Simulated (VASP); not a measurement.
# BAs (R3m) in VASP: G0W0 quasiparticle levels with PBEsol

Aim: the G0W0 quasiparticle levels of BAs with PBEsol.

All numbers are computed with VASP 6.6.1; they aren't measurements. Logs are shortened: lines on timing, memory, paths and dates and some standing lists are left out, and cuts for length are marked.

**1. The cell of the first run**

It takes space group R3m (No. 160, trigonal). Conventional cell: a = 3.405 Å, b = 3.405 Å, c = 8.239 Å, α = 90.00°, β = 90.00°, γ = 120.00°. B (site symmetry 3m) has 4 As at 2.07 to 2.08 Å within 2.7 Å. Within 2.7 Å of As (site symmetry 3m) lie 4 B at 2.07 to 2.08 Å.

**2. G0W0 quasiparticle levels, PBEsol**

Contents of POSCAR:

```
BAs
1.0
   -0.0195278643      2.3881802424      2.3881802424
    2.3881802424     -0.0195278643      2.3881802424
    2.3881802424      2.3881802424     -0.0195278643
B As
1 1
Direct
   -0.0003700112     -0.0003700112     -0.0003700112
    0.2503700112      0.2503700112      0.2503700112
```

Contents of INCAR.step1:

```
  PREC = Accurate
  ENCUT = 500
  EDIFF = 1E-8
  ISMEAR = 0
  SIGMA = 0.01
  LREAL = False
  LASPH = True
  NELM = 100
  ALGO = Normal
  LWAVE = True
  LCHARG = False
  GGA = PS
```

Contents of INCAR.step2:

```
  PREC = Accurate
  ENCUT = 500
  EDIFF = 1E-8
  ISMEAR = 0
  SIGMA = 0.01
  LREAL = False
  LASPH = True
  NELM = 1
  ALGO = Exact
  LWAVE = True
  LCHARG = False
  GGA = PS
  NBANDS = 66
  LOPTICS = True
  ISTART = 1
```

Contents of INCAR.step3:

```
  PREC = Accurate
  ENCUT = 500
  EDIFF = 1E-8
  ISMEAR = 0
  SIGMA = 0.01
  LREAL = False
  LASPH = True
  ALGO = EVGW0
  LWAVE = False
  LCHARG = False
  GGA = PS
  NELMGW = 1
  NBANDS = 66
  ENCUTGW = 100.0
  NOMEGA = 48
  PRECFOCK = Fast
  ISTART = 1
  NBANDSGW = 12
```

Contents of KPOINTS:

```
regular mesh
0
Gamma
  6 6 6
```

Potentials or basis: VASP PAW PBE potentials, release 64 (B_GW, As_GW).

Launch:

```console
$ cat potpaw_PBE.64/B_GW/POTCAR potpaw_PBE.64/As_GW/POTCAR > POTCAR
$ cp INCAR.step1 INCAR
$ mpirun -np 1 vasp_std > vasp.out
$ cp INCAR.step2 INCAR
$ mpirun -np 1 vasp_std > vasp.out
$ cp INCAR.step3 INCAR
$ mpirun -np 1 vasp_std > vasp.out
```

OUTCAR:

```text
PREC = Accurate
   ENCUT = 500
   EDIFF = 1E-8
   ISMEAR = 0
   LREAL = False
   LASPH = True
   GGA = PS
   NELMGW = 1
   ENCUTGW = 100.0
   PRECFOCK = Fast
   ISTART = 1

 ion  position               nearest neighbor table
   1  1.000  1.000  1.000-   2 2.07   2 2.08   2 2.08   2 2.08
   2  0.250  0.250  0.250-   1 2.07   1 2.08   1 2.08   1 2.08

  LATTYP: Found a trigonal (rhomboedric) cell.
 ALAT       =     3.3774533421
 COS(alpha) =     0.4918066781

  Lattice vectors:

 A1 = (  -0.0195278643,   2.3881802424,   2.3881802424)
 A2 = (   2.3881802424,  -0.0195278643,   2.3881802424)
 A3 = (   2.3881802424,   2.3881802424,  -0.0195278643)

Analysis of symmetry for initial positions (statically):
=====================================================================
 Subroutine PRICEL returns:
 Original cell was already a primitive cell.

 Routine SETGRP: Setting up the symmetry group for a
 trigonal (rhombohedral) supercell.

 Subroutine GETGRP returns: Found  6 space group operations
 (whereof  6 operations were pure point group operations)
 out of a pool of 12 trial point group operations.

The static configuration has the point symmetry C_3v.

Analysis of symmetry for dynamics (positions and initial velocities):
=====================================================================
 Subroutine PRICEL returns:
 Original cell was already a primitive cell.

 Routine SETGRP: Setting up the symmetry group for a
 trigonal (rhombohedral) supercell.

 Subroutine GETGRP returns: Found  6 space group operations
 (whereof  6 operations were pure point group operations)
 out of a pool of 12 trial point group operations.

The dynamic configuration has the point symmetry C_3v.

 Subroutine INISYM returns: Found  6 space group operations
 (whereof  6 operations are pure point group operations),
 and found     1 'primitive' translations

----------------------------------------------------------------------------------------

                                     Primitive cell

  volume of cell :      27.5756

  direct lattice vectors                    reciprocal lattice vectors
    -0.019527864  2.388180242  2.388180242    -0.206813852  0.208518886  0.208518886
     2.388180242 -0.019527864  2.388180242     0.208518886 -0.206813852  0.208518886
     2.388180242  2.388180242 -0.019527864     0.208518886  0.208518886 -0.206813852

  length of vectors
     3.377453342  3.377453342  3.377453342     0.360183593  0.360183593  0.360183593

  position of ions in fractional coordinates (direct lattice)
     0.999629989  0.999629989  0.999629989
     0.250370011  0.250370011  0.250370011

  ion indices of the primitive-cell ions
   primitive index   ion index
                 1           1
                 2           2

----------------------------------------------------------------------------------------

 KPOINTS: regular mesh

Automatic generation of k-mesh.
 Grid dimensions read from file:
 generate k-points for:    6    6    6

 Generating k-lattice:

  Cartesian coordinates                     Fractional coordinates (reciprocal lattice)
    -0.034468975  0.034753148  0.034753148     0.166666667  0.000000000 -0.000000000
     0.034753148 -0.034468975  0.034753148     0.000000000  0.166666667 -0.000000000
     0.034753148  0.034753148 -0.034468975     0.000000000  0.000000000  0.166666667

  Length of vectors
     0.060030599  0.060030599  0.060030599

  Shift w.r.t. Gamma in fractional coordinates (k-lattice)
     0.000000000  0.000000000  0.000000000

 Subroutine IBZKPT returns following result:
 ===========================================

 Found     32 irreducible k-points:

 Following reciprocal coordinates:
            Coordinates               Weight
  0.000000  0.000000  0.000000      1.000000
  0.166667  0.000000 -0.000000      6.000000
  0.333333  0.000000  0.000000      6.000000
  0.500000  0.000000 -0.000000      3.000000
  0.166667  0.166667 -0.000000      6.000000
  0.333333  0.166667  0.000000     12.000000
[... 16 lines left out ...]
  0.500000  0.500000  0.166667      6.000000
 -0.333333  0.500000  0.166667     12.000000
 [... further k-points ...]
   k-points           NKPTS =     32   k-points in BZ     NKDIM =    216   number of bands    NBANDS=     66
   number of dos      NEDOS =    301   number of ions     NIONS =      2
   total plane-waves  NPLWV =  21952
   dimension x,y,z NGX =    28 NGY =   28 NGZ =   28
   dimension x,y,z NGXF=    56 NGYF=   56 NGZF=   56
   ions per type =               1   1
   NGX,Y,Z   is equivalent  to a cutoff of  13.78, 13.78, 13.78 a.u.
   NGXF,Y,Z  is equivalent  to a cutoff of  27.56, 27.56, 27.56 a.u.
 SYSTEM =  unknown system
   PREC   = accura    normal or accurate (medium, high low for compatibility)
   ISTART =      1    job   : 0-new  1-cont  2-samecut
   ICHARG =      0    charge: 1-file 2-atom 10-const
   ISPIN  =      1    spin polarized calculation?
   LNONCOLLINEAR =      F non collinear calculations
   LSORBIT =      F    spin-orbit coupling
   LASPH  =      T    aspherical Exc in radial PAW
   ENCUT  =  500.0 eV  36.75 Ry    6.06 a.u.   6.16  6.16  6.16*2*pi/ulx,y,z
   NELM   =     60;   NELMIN=  2; NELMDL=  0     # of ELM steps
   EDIFF  = 0.1E-07   stopping-criterion for ELM
   LREAL  =      F    real-space projection
   EDIFFG = 0.1E-06   stopping-criterion for IOM
   NSW    =      0    number of steps for IOM
   IBRION =     -1    ionic relax: 0-MD 1-quasi-New 2-CG
   NFREE  =      0    steps in history (QN), initial steepest desc. (CG)
   ISIF   =      0    stress and relaxation
   ISYM   =      3    0-nonsym 1-usesym 2-fastsym
   POTIM  = 0.5000    time-step for ionic-motion
   TEBEG  =    0.0;   TEEND  =   0.0 temperature during run
   PSTRESS=    0.0 pullay stress
   NELECT =       8.0000    total number of electrons
   NUPDOWN=      -1.0000    fix difference up-down
   EMIN   =  10.00;   EMAX   =-10.00  energy-range for DOS
   EFERMI =   0.00;   METHOD = LEGACY
   ISMEAR =     0;   SIGMA  =   0.01  broadening in eV -4-tet -1-fermi 0-gaus
   EFERMI_NEDOS =   21; number of points for ismear=-14 and -15
   IALGO  =     38    algorithm
   IMIX   =      4    mixing-type and parameters
     AMIX     =   0.40;   BMIX     =  1.00
     AMIX_MAG =   1.60;   BMIX_MAG =  1.00
  volume/ion in A,a.u.               =      13.79        93.04
  Fermi-wavevector in a.u.,A,eV,Ry     =   1.083751  2.047993 15.980273  1.174517
  Thomas-Fermi vector in A             =   2.219825
   LORBIT       =      0    0 simple, 1 ext, 2 COOP (PROOUT), +10 PAW based schemes
   GGA     = PS    functional components
   LHFCALC =     T    Hartree Fock is set to
   PRECFOCK=fast      Normal, Fast or Accurate (Low or Medium for compatibility)
   ENCUT4O =  -1.0   cutoff for four orbital integrals eV
   NKREDX  =     1    reduce k-point grid by
   NKREDY  =     1    reduce k-point grid by
   NKREDZ  =     1    reduce k-point grid by
   AEXX    =    1.0000 exact exchange contribution
   HFSCREEN=    0.0000 screening length (either q_TF or 0.3 A-1)
   HFSCREENC=   0.0000 screening length for correlation (either q_TF or 0.3 A-1)
   ENCUTFOCK=  -1.0 apply spherical cutoff to Coloumb kernel
   IVDW    =     0    specifies the selected vdW correction
   LEPSILON=     F    determine dielectric tensor
   LRPA    =     F    only Hartree local field effects (RPA)
   LRPAFORCE           =     F    calculate RPA forces
   ENCUTGW             = 100.0    cutoff for response function in eV
   ENCUTGWSOFT         =  80.0    soft cutoff for Coulomb kernel in GW response function in eV
   ENCUTLF             =  -1.0    cutoff for local field effects
   NELMGW              =     1    number of iterations in solving QP/BSE equation
   NELMHF              =     1    number of iterations in the inner HF iteration
   NKREDLFX            =     1    NKREDLFY  =   1   NKREDLFZ  =   1
 non-spin polarized calculation
 Gauss-broadening in eV      SIGMA  =   0.01
  energy-cutoff  :      500.00
  volume of cell :       27.58
 maximum number of plane-waves:       719
 NGX is ok and might be reduce to    28
  NGX = 14; NGY = 14; NGZ = 14
   NGX = 13   NGY = 13   NGZ = 13
 maximum number of plane-waves:        70
 NGX is ok and might be reduce to    14

 QP shifts <psi_nk| G(iteration)W_0 |psi_nk>: iteration 1
 for sc-GW calculations column KS-energies equals QP-energies in previous step
 and V_xc(KS)=  KS-energies - (<T + V_ion + V_H > + <T+V_H+V_ion>^1  + <V_x>^1)

 k-point   1 :       0.0000    0.0000    0.0000
  band No.  KS-energies  QP-energies   sigma(KS)   V_xc(KS)     V^pw_x(r,r')   Z            occupation Imag(sigma)

      1      -9.3785      -9.9457     -12.5233     -11.7104     -19.5298       0.6978       2.0000       1.2389
      2       5.9251       5.6357     -12.9183     -12.5509     -13.8901       0.7878       2.0000       0.0632
      3       5.9251       5.6357     -12.9183     -12.5509     -13.8901       0.7878       2.0000       0.0632
      4       6.0186       5.7351     -12.9576     -12.5978     -13.9408       0.7876       2.0000       0.0638
      5       9.1190       9.6190     -10.7988     -11.4360      -6.7450       0.7846       0.0000      -0.0723
      6       9.1190       9.6190     -10.7988     -11.4360      -6.7450       0.7846       0.0000      -0.0723
      7       9.2798       9.7909     -10.8274     -11.4803      -6.7203       0.7829       0.0000      -0.0743
      8      10.4936      11.2427     -11.5823     -12.5675      -6.6505       0.7604       0.0000      -0.1055
      9      15.2370      15.5766      -8.8017      -9.2376      -3.1285       0.7790       0.0000      -0.2681
     10      18.8409      19.0821     -10.1473     -10.4579      -4.3649       0.7766       0.0000      -0.3643
     11      18.8409      19.0821     -10.1473     -10.4579      -4.3649       0.7766       0.0000      -0.3643
     12      20.0988      20.3170      -8.9612      -9.2406      -2.5264       0.7806       0.0000      -0.6177

 k-point   2 :       0.1667    0.0000   -0.0000
  band No.  KS-energies  QP-energies   sigma(KS)   V_xc(KS)     V^pw_x(r,r')   Z            occupation Imag(sigma)

      1      -8.9324      -9.4910     -12.5458     -11.7502     -19.3910       0.7022       2.0000       1.1873
      2       2.9621       2.5642     -12.5577     -12.0409     -14.4819       0.7699       2.0000       0.0963
      3       5.2607       4.9568     -12.7684     -12.3810     -13.9112       0.7845       2.0000       0.0667
      4       5.3312       5.0301     -12.8024     -12.4185     -13.9620       0.7843       2.0000       0.0675
      5       9.1855       9.7222     -10.9831     -11.6710      -6.7297       0.7802       0.0000      -0.0778
      6      10.0003      10.5160     -10.9260     -11.5886      -6.5966       0.7784       0.0000      -0.0829
      7      10.1489      10.6701     -10.9237     -11.5944      -6.5478       0.7769       0.0000      -0.0857
      8      12.4536      13.0797     -11.4058     -12.2408      -5.9986       0.7498       0.0000      -0.1560
      9      16.6492      17.0713      -9.0739      -9.6178      -3.1888       0.7761       0.0000      -0.3417
     10      17.0993      17.3218      -9.5627      -9.8470      -3.9251       0.7827       0.0000      -0.3196
     11      17.2308      17.4543      -9.5796      -9.8652      -3.9288       0.7825       0.0000      -0.3265
     12      19.3245      19.5738      -8.8737      -9.1955      -2.6384       0.7748       0.0000      -0.5036
[... 324 lines left out ...]
      1      -5.7654      -6.1755     -12.7497     -12.1849     -18.3986       0.7263       2.0000       0.7566
      2      -1.7227      -2.2859     -12.8079     -12.0293     -17.0386       0.7233       2.0000       0.3363
      3       1.0041       0.5105     -12.0610     -11.4064     -14.6694       0.7541       2.0000       0.1368
      4       2.2488       1.7981     -12.4918     -11.9009     -14.7500       0.7627       2.0000       0.1068
      5       7.6165       7.9114      -9.9293     -10.2999      -5.9114       0.7955       0.0000      -0.0755
      6       9.7953      10.1862     -10.1950     -10.6945      -5.6290       0.7826       0.0000      -0.0956
      7      15.0494      15.6267     -11.0696     -11.8418      -4.9714       0.7476       0.0000      -0.2965
      8      15.3371      15.9117     -11.0778     -11.8477      -4.8516       0.7462       0.0000      -0.3183
      9      18.1758      18.7280     -10.8655     -11.6108      -3.9757       0.7409       0.0000      -0.5018
     10      21.4374      21.7322     -10.2013     -10.5861      -3.6307       0.7662       0.0000      -0.6445
     11      22.0536      22.6409     -10.7868     -11.5726      -3.7107       0.7474       0.0000      -0.8114
     12      24.5234      24.8800      -9.3068      -9.7736      -2.6068       0.7639       0.0000      -0.8117

 k-point  24 :      -0.3333    0.5000    0.1667
  band No.  KS-energies  QP-energies   sigma(KS)   V_xc(KS)     V^pw_x(r,r')   Z            occupation Imag(sigma)

      1      -5.1262      -5.4718     -12.8651     -12.3919     -18.2091       0.7305       2.0000       0.6577
      2      -2.1858      -2.8080     -12.8415     -11.9746     -17.3735       0.7178       2.0000       0.3925
      3       0.8122       0.3172     -12.0041     -11.3467     -14.6655       0.7529       2.0000       0.1405
      4       1.0146       0.5204     -12.0253     -11.3703     -14.6114       0.7545       2.0000       0.1352
      5       9.6000       9.9408     -10.2415     -10.6772      -5.7255       0.7822       0.0000      -0.0931
      6       9.8764      10.3254     -10.2673     -10.8413      -5.6985       0.7823       0.0000      -0.0952
      7      14.4292      14.9378     -10.8554     -11.5336      -4.9076       0.7499       0.0000      -0.2603
      8      14.7592      15.3229     -10.7460     -11.4940      -4.8212       0.7537       0.0000      -0.2657
      9      18.1126      18.6377     -11.0885     -11.7989      -4.1451       0.7391       0.0000      -0.5122
     10      21.3730      21.9579     -10.9821     -11.7569      -4.1220       0.7549       0.0000      -0.7526
     11      21.6352      21.9483     -10.1726     -10.5849      -3.3586       0.7592       0.0000      -0.6715
     12      24.5096      25.0374     -10.3397     -11.0379      -3.4247       0.7560       0.0000      -0.9349

 [... further k-points ...]
```

Run time: 8.9 min. Hardware: 1 thread of Intel Xeon 8259CL, shared host; peak memory 0.51 GiB.

What came out:

```yaml
Quasiparticle_gap: 1.71 eV
Least_direct_quasiparticle_gap: 3.88 eV
Band_gap_of_the_starting_levels_on_the_mesh: 1.13 eV
Least_direct_gap_of_the_starting_levels_on_the_mesh: 3.10 eV
```

Caveat: the k points lie up to 0.38 Å⁻¹ apart; bands, screening cutoff and mesh are small and nothing is extrapolated, so the quasiparticle values aren't converged.
